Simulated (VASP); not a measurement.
## BiTe: single point with PBEsol

The system is BiTe.

```
Bi Te
1.0
     0.00000    3.23500    3.23500
     3.23500    0.00000    3.23500
     3.23500    3.23500    0.00000
Bi Te
1 1
Cartesian
  0.0000 0.0000 0.0000
  3.2350 3.2725 3.2350
```

This cell differs from its parent crystal: all Te atoms moved +0.037 Å, as atom 2 along Cartesian [0 1 0].

```yaml
Program: VASP 6.6.1
Task: single point
Functional: PBEsol
Potentials_or_basis: VASP PAW PBE potentials, release 64 (Bi_d, Te)
Cutoff: 520 eV
k_mesh: 14 × 14 × 14
Occupations: gaussian, width 0.15 eV
Spin: no spin polarisation
Dipole_correction: no
Further_INCAR_settings: ALGO = Normal; EDIFF = 1e-07; NBANDS = 18
```

The pressure is -1.7 GPa, the largest force is 0.086 eV/Å and the band gap on the k mesh is zero (an odd number of electrons rules out a gap without spin polarisation).

Forces on the atoms (eV/Å):
```
Bi   0.000  0.086  0.000
Te   0.000 -0.086  0.000
```

Levels at points of the mesh, in eV from the Fermi level:
```csv
k point,band 7,band 8,band 9,band 10,band 11,band 12,band 13,band 14
"(0.00, 0.00, 0.00)",-8.15,-2.54,-2.53,-2.53,2.14,2.14,2.15,4.63
"(0.50, 0.00, 0.00)",-11.26,-1.92,-1.91,-1.62,-0.86,-0.63,-0.62,7.23
"(0.50, 0.50, 0.00)",-9.96,-5.68,-4.02,-4.01,2.15,3.59,3.60,4.95
"(0.50, 0.00, 0.50)",-9.97,-5.67,-4.02,-4.02,2.17,3.59,3.59,4.95
```

It took 3.6 min on 1 thread of Intel(R) Xeon(R) Platinum 8259CL CPU @ 2.50GHz (Skylake/Cascade Lake) (shared host), peak memory 0.43 GiB.

Caveat: the cell differs from its parent crystal (all Te atoms moved +0.037 Å, as atom 2 along Cartesian [0 1 0]); the PAW data sets were made with another functional, which shifts forces and pressure a little; spin-orbit coupling is left out, which moves the levels of the heavy elements; an odd number of electrons without spin polarisation forces a metal; a magnetic or distorted state may lie lower.
